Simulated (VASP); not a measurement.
# Er3Se (P4/mmm) in VASP: a series of runs

Er3Se is run at these levels: PBE; tasks: single point, relaxation of cell and atoms.

Everything below comes from runs of VASP 6.6.1. Logs are shortened: lines on timing, memory, paths and dates and some standing lists are left out, and cuts for length are marked.

## (1) The cell of the first run

Symmetry: P4/mmm, No. 123, tetragonal system. Conventional cell: a = 3.564 Å, b = 3.564 Å, c = 8.326 Å, α = 90.00°, β = 90.00°, γ = 90.00°. Er (site symmetry 4mm) has 4 Se at 3.07 Å and 9 Er at 3.48 to 3.56 Å within 4.0 Å. Within 4.6 Å of Er (site symmetry 4/mmm) lie 12 Er at 3.48 to 3.56 Å and 2 Se at 4.16 Å. Se (site symmetry 4/mmm) has 8 Er at 3.07 Å and 4 Se at 3.56 Å within 4.0 Å.

The cell was generated, and may not be a known phase.

## (2) Single point, PBE

Input file INCAR:

```
PREC = Accurate ; ENCUT = 500
EDIFF = 1E-6 ; ISMEAR = 0
SIGMA = 0.1 ; LREAL = F
LASPH = T ; NELM = 200
ALGO = Normal ; ISIF = 2
LWAVE = F ; LCHARG = T
GGA = PE ; LELF = T
LVHAR = T ; NBANDS = 24
GGA_COMPAT = F ; LMAXMIX = 6
```

Input file KPOINTS:

```
regular mesh
0
Gamma
  6 6 2
```

Input file POSCAR:

```
Er3Se
1.0
    3.5643650912      0.0000000000      0.0000000000
    0.0000000000      3.5643650912      0.0000000000
    0.0000000000      0.0000000000      8.3263305170
Er Se
3 1
Direct
    0.5000000000      0.5000000000      0.7889656635
    0.0000000000      0.0000000000      0.5000000000
    0.5000000000      0.5000000000      0.2110343365
    0.0000000000      0.0000000000      0.0000000000
```

Potentials or basis: VASP PAW PBE potentials, release 64 (Er_3, Se), 4f in core.

Launch:

```console
cat potpaw_PBE.64/Er_3/POTCAR potpaw_PBE.64/Se/POTCAR > POTCAR
mpirun -np 1 vasp_std > vasp.out
```

OUTCAR:

```text
PREC = Accurate
   ENCUT = 500
   EDIFF = 1E-6
   ISMEAR = 0
   LREAL = F
   LASPH = T
   NELM = 200
   ISIF = 2
   GGA = PE

 ion  position               nearest neighbor table
   1  0.500  0.500  0.789-   4 3.07   4 3.07   4 3.07   4 3.07   2 3.48   2 3.48   2 3.48   2 3.48
                             3 3.51
   2  0.000  0.000  0.500-   1 3.48   3 3.48   1 3.48   3 3.48   1 3.48   3 3.48   1 3.48   3 3.48

   3  0.500  0.500  0.211-   4 3.07   4 3.07   4 3.07   4 3.07   2 3.48   2 3.48   2 3.48   2 3.48
                             1 3.51
   4  0.000  0.000  0.000-   1 3.07   3 3.07   1 3.07   3 3.07   1 3.07   3 3.07   1 3.07   3 3.07

  LATTYP: Found a simple tetragonal cell.
 ALAT       =     3.5643650912
 C/A-ratio  =     2.3359926113

  Lattice vectors:

 A1 = (   3.5643650912,   0.0000000000,   0.0000000000)
 A2 = (   0.0000000000,   3.5643650912,   0.0000000000)
 A3 = (   0.0000000000,   0.0000000000,   8.3263305170)

Analysis of symmetry for initial positions (statically):
=====================================================================
 Subroutine PRICEL returns:
 Original cell was already a primitive cell.

 Routine SETGRP: Setting up the symmetry group for a
 simple tetragonal supercell.

 Subroutine GETGRP returns: Found 16 space group operations
 (whereof 16 operations were pure point group operations)
 out of a pool of 16 trial point group operations.

The static configuration has the point symmetry D_4h.

Analysis of symmetry for dynamics (positions and initial velocities):
=====================================================================
 Subroutine PRICEL returns:
 Original cell was already a primitive cell.

 Routine SETGRP: Setting up the symmetry group for a
 simple tetragonal supercell.

 Subroutine GETGRP returns: Found 16 space group operations
 (whereof 16 operations were pure point group operations)
 out of a pool of 16 trial point group operations.

The dynamic configuration has the point symmetry D_4h.

 Subroutine INISYM returns: Found 16 space group operations
 (whereof 16 operations are pure point group operations),
 and found     1 'primitive' translations

----------------------------------------------------------------------------------------

                                     Primitive cell

  volume of cell :     105.7835

  direct lattice vectors                    reciprocal lattice vectors
     3.564365091  0.000000000  0.000000000     0.280554874  0.000000000  0.000000000
     0.000000000  3.564365091  0.000000000     0.000000000  0.280554874  0.000000000
     0.000000000  0.000000000  8.326330517     0.000000000  0.000000000  0.120100925

  length of vectors
     3.564365091  3.564365091  8.326330517     0.280554874  0.280554874  0.120100925

  position of ions in fractional coordinates (direct lattice)
     0.500000000  0.500000000  0.788965664
     0.000000000  0.000000000  0.500000000
     0.500000000  0.500000000  0.211034336
     0.000000000  0.000000000  0.000000000

  ion indices of the primitive-cell ions
   primitive index   ion index
                 1           1
                 2           2
                 3           3
                 4           4

----------------------------------------------------------------------------------------

 KPOINTS: regular mesh

Automatic generation of k-mesh.
 Grid dimensions read from file:
 generate k-points for:    6    6    2

 Generating k-lattice:

  Cartesian coordinates                     Fractional coordinates (reciprocal lattice)
     0.046759146  0.000000000  0.000000000     0.166666667  0.000000000  0.000000000
     0.000000000  0.046759146  0.000000000     0.000000000  0.166666667  0.000000000
     0.000000000  0.000000000  0.060050463     0.000000000  0.000000000  0.500000000

  Length of vectors
     0.046759146  0.046759146  0.060050463

  Shift w.r.t. Gamma in fractional coordinates (k-lattice)
     0.000000000  0.000000000  0.000000000

 Subroutine IBZKPT returns following result:
 ===========================================

 Found     20 irreducible k-points:

 Following reciprocal coordinates:
            Coordinates               Weight
  0.000000  0.000000  0.000000      1.000000
  0.166667  0.000000  0.000000      4.000000
  0.333333  0.000000  0.000000      4.000000
  0.500000  0.000000  0.000000      2.000000
  0.166667  0.166667  0.000000      4.000000
  0.333333  0.166667  0.000000      8.000000
[... 12 lines left out ...]
  0.500000  0.333333  0.500000      4.000000
  0.500000  0.500000  0.500000      1.000000
   k-points           NKPTS =     20   k-points in BZ     NKDIM =     20   number of bands    NBANDS=     24
   number of dos      NEDOS =    301   number of ions     NIONS =      4
   total plane-waves  NPLWV =  50176
   dimension x,y,z NGX =    28 NGY =   28 NGZ =   64
   dimension x,y,z NGXF=    56 NGYF=   56 NGZF=  128
   ions per type =               3   1
   NGX,Y,Z   is equivalent  to a cutoff of  13.06, 13.06, 12.78 a.u.
   NGXF,Y,Z  is equivalent  to a cutoff of  26.12, 26.12, 25.56 a.u.
 SYSTEM =  unknown system
   PREC   = accura    normal or accurate (medium, high low for compatibility)
   ISTART =      0    job   : 0-new  1-cont  2-samecut
   ICHARG =      2    charge: 1-file 2-atom 10-const
   ISPIN  =      1    spin polarized calculation?
   LNONCOLLINEAR =      F non collinear calculations
   LSORBIT =      F    spin-orbit coupling
   LASPH  =      T    aspherical Exc in radial PAW
   ENCUT  =  500.0 eV  36.75 Ry    6.06 a.u.   6.50  6.50 15.18*2*pi/ulx,y,z
   NELM   =    200;   NELMIN=  2; NELMDL= -5     # of ELM steps
   EDIFF  = 0.1E-05   stopping-criterion for ELM
   LREAL  =      F    real-space projection
   EDIFFG = 0.1E-04   stopping-criterion for IOM
   NSW    =      0    number of steps for IOM
   IBRION =     -1    ionic relax: 0-MD 1-quasi-New 2-CG
   NFREE  =      0    steps in history (QN), initial steepest desc. (CG)
   ISIF   =      2    stress and relaxation
   ISYM   =      2    0-nonsym 1-usesym 2-fastsym
   POTIM  = 0.5000    time-step for ionic-motion
   TEBEG  =    0.0;   TEEND  =   0.0 temperature during run
   PSTRESS=    0.0 pullay stress
   NELECT =      33.0000    total number of electrons
   NUPDOWN=      -1.0000    fix difference up-down
   EMIN   =  10.00;   EMAX   =-10.00  energy-range for DOS
   EFERMI =   0.00;   METHOD = LEGACY
   ISMEAR =     0;   SIGMA  =   0.10  broadening in eV -4-tet -1-fermi 0-gaus
   EFERMI_NEDOS =   21; number of points for ismear=-14 and -15
   IALGO  =     38    algorithm
   IMIX   =      4    mixing-type and parameters
     AMIX     =   0.40;   BMIX     =  1.00
     AMIX_MAG =   1.60;   BMIX_MAG =  1.00
  volume/ion in A,a.u.               =      26.45       178.47
  Fermi-wavevector in a.u.,A,eV,Ry     =   1.110299  2.098162 16.772786  1.232765
  Thomas-Fermi vector in A             =   2.246849
   LORBIT       =      0    0 simple, 1 ext, 2 COOP (PROOUT), +10 PAW based schemes
   GGA     = PE    functional components
   LHFCALC =     F    Hartree Fock is set to
   AEXX    =    0.0000 exact exchange contribution
   IVDW    =     0    specifies the selected vdW correction
   LEPSILON=     F    determine dielectric tensor
   LRPA    =     F    only Hartree local field effects (RPA)
 non-spin polarized calculation
 Gauss-broadening in eV      SIGMA  =   0.10
  energy-cutoff  :      500.00
  volume of cell :      105.78
 maximum number of plane-waves:      2711
 NGX is ok and might be reduce to    28
   NGX = 13   NGY = 13   NGZ = 31

 number of electron      33.0000002 magnetization

 Free energy of the ion-electron system (eV)
  ---------------------------------------------------
  ext. energy  EPLUGINS =         0.00000000
  ---------------------------------------------------
  free energy    TOTEN  =       -19.71979372 eV

  energy without entropy =      -19.70514854  energy(sigma->0) =      -19.71247113

 E-fermi :   4.1359     XC(G=0): -10.2029

 val. band max:        4.0747630957   @ k =   0.3333   0.3333   0.5000
 cond. band min:       4.1585665568   @ k =   0.3333   0.1667   0.0000
 fundamental gap:      0.0838034610
 Fermi energy:         4.1358984221

 k-point     1 :       0.0000    0.0000    0.0000
  band No.  band energies     occupation
      1     -21.0797      2.00000
      2     -20.9412      2.00000
      3     -20.8046      2.00000
      4     -20.8046      2.00000
      5     -20.7759      2.00000
      6     -20.7759      2.00000
[... 16 lines left out ...]
     23       7.4418      0.00000
     24       8.0304      0.00000

 k-point     2 :       0.1667    0.0000    0.0000
  band No.  band energies     occupation
      1     -21.0770      2.00000
      2     -20.9279      2.00000
      3     -20.8775      2.00000
      4     -20.8533      2.00000
      5     -20.7953      2.00000
      6     -20.7696      2.00000
[... 16 lines left out ...]
     23       7.0403      0.00000
     24       7.1553      0.00000

 k-point     3 :       0.3333    0.0000    0.0000
  band No.  band energies     occupation
      1     -21.0777      2.00000
      2     -21.0240      2.00000
      3     -21.0188      2.00000
      4     -20.8719      2.00000
      5     -20.7764      2.00000
      6     -20.7570      2.00000
[... 16 lines left out ...]
     23       6.5742      0.00000
     24       7.7049      0.00000

 k-point     4 :       0.5000    0.0000    0.0000
  band No.  band energies     occupation
      1     -21.0968      2.00000
      2     -21.0962      2.00000
      3     -21.0724      2.00000
      4     -20.8522      2.00000
      5     -20.7669      2.00000
      6     -20.7507      2.00000
[... 16 lines left out ...]
     23       6.8992      0.00000
     24       8.1578      0.00000

 k-point     5 :       0.1667    0.1667    0.0000
  band No.  band energies     occupation
      1     -21.0692      2.00000
      2     -20.9144      2.00000
      3     -20.8712      2.00000
      4     -20.8688      2.00000
      5     -20.8517      2.00000
      6     -20.8373      2.00000
[... 16 lines left out ...]
     23       6.3089      0.00000
     24       7.1138      0.00000

 k-point     6 :       0.3333    0.1667    0.0000
  band No.  band energies     occupation
      1     -21.0597      2.00000
      2     -21.0136      2.00000
      3     -21.0071      2.00000
      4     -20.8631      2.00000
      5     -20.8545      2.00000
      6     -20.8280      2.00000
[... 16 lines left out ...]
     23       7.4543      0.00000
     24       7.4869      0.00000
[... 271 lines left out ...]
 k-point    17 :       0.5000    0.1667    0.5000
  band No.  band energies     occupation
      1     -21.1117      2.00000
      2     -21.0529      2.00000
      3     -21.0147      2.00000
      4     -20.9010      2.00000
      5     -20.8376      2.00000
      6     -20.8223      2.00000
[... 16 lines left out ...]
     23       7.0430      0.00000
     24       7.3563      0.00000

 k-point    18 :       0.3333    0.3333    0.5000
  band No.  band energies     occupation
      1     -21.0117      2.00000
      2     -21.0071      2.00000
      3     -20.9833      2.00000
      4     -20.9790      2.00000
      5     -20.9757      2.00000
      6     -20.8626      2.00000
[... 16 lines left out ...]
     23       6.9482      0.00000
     24       8.1068      0.00000

 k-point    19 :       0.5000    0.3333    0.5000
  band No.  band energies     occupation
      1     -21.0677      2.00000
      2     -21.0449      2.00000
      3     -20.9965      2.00000
      4     -20.9759      2.00000
      5     -20.9756      2.00000
      6     -20.8493      2.00000
[... 16 lines left out ...]
     23       7.4880      0.00000
     24       8.6897      0.00000

 k-point    20 :       0.5000    0.5000    0.5000
  band No.  band energies     occupation
      1     -21.0450      2.00000
      2     -21.0450      2.00000
      3     -21.0425      2.00000
      4     -21.0425      2.00000
      5     -20.9854      2.00000
      6     -20.8296      2.00000
[... 16 lines left out ...]
     23       7.2285      0.00000
     24      10.1784      0.00000

------------------------ aborting loop because EDIFF is reached ----------------------------------------

  FORCE on cell =-STRESS in cart. coord.  units (eV):
  Direction    XX          YY          ZZ          XY          YZ          ZX
  --------------------------------------------------------------------------------------
  -------------------------------------------------------------------------------------
  Total        0.5114292      0.5114292      0.4648135      0.0000000      0.0000000      0.0000000
  in kB        7.7460111      7.7460111      7.0399785      0.0000000      0.0000000      0.0000000
  external PRESSURE =       7.5106669 kB  Pullay stress =       0.0000000 kB

 VOLUME and BASIS-vectors are now :
 -----------------------------------------------------------------------------
  energy-cutoff  :      500.00
  volume of cell :      105.78
      direct lattice vectors                 reciprocal lattice vectors
     3.564365091  0.000000000  0.000000000     0.280554874  0.000000000  0.000000000
     0.000000000  3.564365091  0.000000000     0.000000000  0.280554874  0.000000000
     0.000000000  0.000000000  8.326330517     0.000000000  0.000000000  0.120100925

 POSITION                                       TOTAL-FORCE (eV/Angst)
 -----------------------------------------------------------------------------------
      1.78218      1.78218      6.56919        -0.000000      0.000000      0.012531
      0.00000      0.00000      4.16317         0.000000     -0.000000      0.000000
      1.78218      1.78218      1.75714        -0.000000      0.000000     -0.012531
      0.00000      0.00000      0.00000         0.000000     -0.000000      0.000000
 -----------------------------------------------------------------------------------
    total drift:                                0.000000      0.000000     -0.000000

  FREE ENERGIE OF THE ION-ELECTRON SYSTEM (eV)
  ---------------------------------------------------
  free  energy   TOTEN  =       -19.7197937205 eV

  energy  without entropy=      -19.7051485403  energy(sigma->0) =      -19.71247113
```

Run time: 98 s. Hardware: 1 thread of AMD EPYC 7R43 (Zen 3), shared host; peak memory 0.18 GiB.

What came out:

- Free energy: -19.7198 eV
- Pressure: 0.8 GPa
- Largest force: 0.013 eV/Å
- Band gap on the k mesh: zero (an odd number of electrons rules out a gap without spin polarisation)

Forces in eV/Å, atoms in the order of the input:
```
Er   0.000  0.000  0.013
Er   0.000  0.000  0.000
Er   0.000  0.000 -0.013
Se   0.000  0.000  0.000
```

Caveat: the k points lie up to 0.38 Å⁻¹ apart, too coarse for converged energies and pressures of a metal; spin-orbit coupling is left out, which moves the levels of the heavy elements; the 4f electrons are frozen in the core, so they carry no moment and show no levels; the run has no spin polarisation. Spin polarisation is off, so any magnetic state and its effect on volume and gap are missing.

[end of part 1 of 3]

The gap in the log of VASP goes by the Fermi energy; the results here count the filled bands.